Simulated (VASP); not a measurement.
# CoSn (P6/mmm) in VASP: notebook, part 2 of 2

VASP 6.6.1.

## 3. Single point, PBE (17.81 Å³/atom)

This run uses another cell than the first one, of 17.81 Å³/atom.

Contents of INCAR:

```
SYSTEM = CoSn
ALGO = Fast ; EDIFF = 1E-6
ENCUT = 520 ; GGA = PE
ISIF = 2 ; ISMEAR = 0
LASPH = .TRUE. ; LCHARG = .FALSE.
LREAL = .FALSE. ; LWAVE = .FALSE.
NBANDS = 44 ; NELM = 100
PREC = Accurate ; SIGMA = 0.05
```

Contents of KPOINTS:

```
k-points
0
G
  10 10 10
  0 0 0
```

Contents of POSCAR:

```
CoSn
1.0
    5.3653870879      0.0000000000      0.0000000000
   -2.6826935440      4.6465615193      0.0000000000
    0.0000000000      0.0000000000      4.2868803814
Co Sn
3 3
Direct
    0.0000000000      0.5000000000      0.0000000000
    0.5000000000      0.5000000000      0.0000000000
    0.5000000000      0.0000000000      0.0000000000
    0.6666666667      0.3333333333      0.5000000000
    0.3333333333      0.6666666667      0.5000000000
    0.0000000000      0.0000000000      0.0000000000
```

Potentials or basis: VASP PAW PBE potentials, release 64 (Co, Sn_d).

Started as:

```console
cat potpaw_PBE.64/Co/POTCAR potpaw_PBE.64/Sn_d/POTCAR > POTCAR
mpirun -np 1 vasp_std > vasp.out
```

OUTCAR:

```text
SYSTEM = CoSn
   EDIFF = 1E-6
   ENCUT = 520
   GGA = PE
   ISIF = 2
   ISMEAR = 0
   LASPH = .TRUE.
   LREAL = .FALSE.
   NELM = 100
   PREC = Accurate

 ion  position               nearest neighbor table
   1  0.000  0.500  0.000-   4 2.64   5 2.64   4 2.64   5 2.64   2 2.68   2 2.68   3 2.68   3 2.68
                             6 2.68   6 2.68
   2  0.500  0.500  0.000-   4 2.64   5 2.64   4 2.64   5 2.64   1 2.68   1 2.68   6 2.68   6 2.68
                             3 2.68   3 2.68
   3  0.500  0.000  0.000-   4 2.64   5 2.64   4 2.64   5 2.64   6 2.68   6 2.68   1 2.68   1 2.68
                             2 2.68   2 2.68
   4  0.667  0.333  0.500-   1 2.64   1 2.64   3 2.64   3 2.64   2 2.64   2 2.64   5 3.10   5 3.10
                             5 3.10
   5  0.333  0.667  0.500-   1 2.64   1 2.64   3 2.64   3 2.64   2 2.64   2 2.64   4 3.10   4 3.10
                             4 3.10
   6  0.000  0.000  0.000-   3 2.68   3 2.68   2 2.68   2 2.68   1 2.68   1 2.68

  LATTYP: Found a hexagonal cell.
 ALAT       =     5.3653870879
 C/A-ratio  =     0.7989880900

  Lattice vectors:

 A1 = (   5.3653870879,   0.0000000000,   0.0000000000)
 A2 = (  -2.6826935440,   4.6465615193,   0.0000000000)
 A3 = (   0.0000000000,   0.0000000000,   4.2868803814)

Analysis of symmetry for initial positions (statically):
=====================================================================
 Subroutine PRICEL returns:
 Original cell was already a primitive cell.

 Routine SETGRP: Setting up the symmetry group for a
 hexagonal supercell.

 Subroutine GETGRP returns: Found 24 space group operations
 (whereof 24 operations were pure point group operations)
 out of a pool of 24 trial point group operations.

The static configuration has the point symmetry D_6h.

Analysis of symmetry for dynamics (positions and initial velocities):
=====================================================================
 Subroutine PRICEL returns:
 Original cell was already a primitive cell.

[... 138 lines left out ...]
  Thomas-Fermi vector in A             =   2.536416
   LORBIT       =      0    0 simple, 1 ext, 2 COOP (PROOUT), +10 PAW based schemes
   GGA     = PE    functional components
   LHFCALC =     F    Hartree Fock is set to
   AEXX    =    0.0000 exact exchange contribution
   IVDW    =     0    specifies the selected vdW correction
   LEPSILON=     F    determine dielectric tensor
   LRPA    =     F    only Hartree local field effects (RPA)
 non-spin polarized calculation
 RMM-DIIS sequential band-by-band and
 Gauss-broadening in eV      SIGMA  =   0.05
  energy-cutoff  :      520.00
  volume of cell :      106.87
 maximum number of plane-waves:      2905
 NGX is ok and might be reduce to    40
   NGX = 19   NGY = 19   NGZ = 15

 number of electron      69.0000003 magnetization

 Free energy of the ion-electron system (eV)
  ---------------------------------------------------
  ext. energy  EPLUGINS =         0.00000000
  ---------------------------------------------------
  free energy    TOTEN  =       -33.19193683 eV

  energy without entropy =      -33.19007912  energy(sigma->0) =      -33.19100798

 E-fermi :   9.2292     XC(G=0): -11.5006

 val. band max:        9.2255625955   @ k =   0.1000  -0.0000   0.5000
 cond. band min:       9.2587202912   @ k =   0.4000   0.2000   0.2000
 fundamental gap:      0.0331576956
 Fermi energy:         9.2291853504

 k-point     1 :       0.0000    0.0000    0.0000
  band No.  band energies     occupation
      1     -12.2753      2.00000
      2     -12.1666      2.00000
      3     -12.1666      2.00000
      4     -12.1248      2.00000
      5     -12.1248      2.00000
      6     -12.0208      2.00000
[... 1117 lines left out ...]
     43      14.0555      0.00000
     44      15.3571      0.00000

 [... further k-points ...]

------------------------ aborting loop because EDIFF is reached ----------------------------------------

  FORCE on cell =-STRESS in cart. coord.  units (eV):
  Direction    XX          YY          ZZ          XY          YZ          ZX
  --------------------------------------------------------------------------------------
  -------------------------------------------------------------------------------------
  Total       -3.0472290     -3.0472290     -3.1180963      0.0000000      0.0000000     -0.0000000
  in kB      -45.6816261    -45.6816261    -46.7440126      0.0000000      0.0000000     -0.0000000
  external PRESSURE =     -46.0357549 kB  Pullay stress =       0.0000000 kB

 VOLUME and BASIS-vectors are now :
 -----------------------------------------------------------------------------
  energy-cutoff  :      520.00
  volume of cell :      106.87
      direct lattice vectors                 reciprocal lattice vectors
     5.365387088  0.000000000  0.000000000     0.186379842  0.107606452  0.000000000
    -2.682693544  4.646561519  0.000000000     0.000000000  0.215212904  0.000000000
     0.000000000  0.000000000  4.286880381     0.000000000  0.000000000  0.233269863

 POSITION                                       TOTAL-FORCE (eV/Angst)
 -----------------------------------------------------------------------------------
     -1.34135      2.32328      0.00000        -0.000000      0.000000      0.000000
      1.34135      2.32328      0.00000        -0.000000      0.000000      0.000000
      2.68269      0.00000      0.00000        -0.000000      0.000000      0.000000
      2.68269      1.54885      2.14344        -0.000000      0.000000      0.000000
     -0.00000      3.09771      2.14344         0.000000      0.000000      0.000000
      0.00000      0.00000      0.00000        -0.000000      0.000000      0.000000
 -----------------------------------------------------------------------------------
    total drift:                               -0.000000      0.000000     -0.000000

  FREE ENERGIE OF THE ION-ELECTRON SYSTEM (eV)
  ---------------------------------------------------
  free  energy   TOTEN  =       -33.1919368307 eV

  energy  without entropy=      -33.1900791246  energy(sigma->0) =      -33.19100798
```

stdout:

```text
POSCAR found type information on POSCAR CoSn
 POSCAR found :  2 types and       6 ions
 scaLAPACK will be used
 LDA part: xc-table for (Slater+PW92), standard interpolation
 POSCAR, INCAR and KPOINTS ok, starting setup
 FFT: planning ... GRIDC
 FFT: planning ... GRID_SOFT
 FFT: planning ... GRID
 WAVECAR not read
 entering main loop
WARNING in EDDRMM: call to ZHEGV failed, returncode =   6  3     43
WARNING in EDDRMM: call to ZHEGV failed, returncode =   6  3     30
WARNING in EDDRMM: call to ZHEGV failed, returncode =   6  3     30
```

Wall time 6.2 min (1 thread of Oxide Virtual Turin-like, shared host); peak memory 0.4 GiB.

Results:

| Item | Value |
| --- | --- |
| Free energy | -33.1919 eV |
| Pressure | -4.6 GPa |
| Band gap on the k mesh | zero (an odd number of electrons rules out a gap without spin polarisation) |

Levels at points of the mesh, in eV from the Fermi level:
| k point | band 32 | band 33 | band 34 | band 35 | band 36 | band 37 |
| --- | --- | --- | --- | --- | --- | --- |
| (0.00, 0.00, 0.00) | -0.40 | -0.37 | -0.37 | 0.48 | 0.50 | 1.28 |
| (0.50, 0.00, 0.00) | -0.38 | -0.37 | 0.68 | 0.97 | 1.51 | 1.71 |
| (0.00, 0.00, 0.50) | -0.46 | -0.45 | -0.45 | -0.36 | -0.36 | -0.09 |
| (0.50, 0.00, 0.50) | -0.65 | -0.45 | -0.40 | -0.36 | -0.14 | 0.43 |

Caveat: the cell stands under tension; spin-orbit coupling is left out, which moves the levels of the heavy elements; the run has no spin polarisation. Spin polarisation is off, so any magnetic state and its effect on volume and gap are missing.

The gap in the log of VASP goes by the Fermi energy; the results here count the filled bands.